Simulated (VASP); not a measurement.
K, 1 atom in the cell. The structure is cubic, space group Im-3m (No. 229). Conventional cell: a = 4.139 Å, b = 4.139 Å, c = 4.139 Å, α = 90.00°, β = 90.00°, γ = 90.00°. K (site symmetry m-3m) has 14 K at 3.58 to 4.14 Å within 4.7 Å. 

```yaml
Program: VASP 6.6.1
Task: relaxation of cell and atoms
Functional: PBEsol
Potentials_or_basis: VASP PAW PBE potentials, release 64 (K_sv)
Cutoff: 500 eV
k_mesh: 13 × 13 × 13
Occupations: fermi-dirac, width 0.08 eV
Spin: no spin polarisation
Target_pressure: 9.1 GPa
Dipole_correction: no
Further_INCAR_settings: ALGO = Normal; EDIFF = 1e-07; IBRION = 2; EDIFFG = -0.005; NSW = 32; ISIF = 3
```

Potentials or basis: VASP PAW PBE potentials, release 64 (K_sv).

Run with:

```bash
$ cat potpaw_PBE.64/K_sv/POTCAR > POTCAR
$ mpirun -np 1 vasp_std > vasp.out
```

Hardware: 1 thread of Intel Xeon 8481C, with other jobs on the host.

Q: How long does it take, and how much memory?

A: Wall time 30 s on 1 thread of Intel Xeon 8481C, on a shared host, peak memory 0.16 GiB. Counts: scf iterations 12, k points 84, ion steps 1.
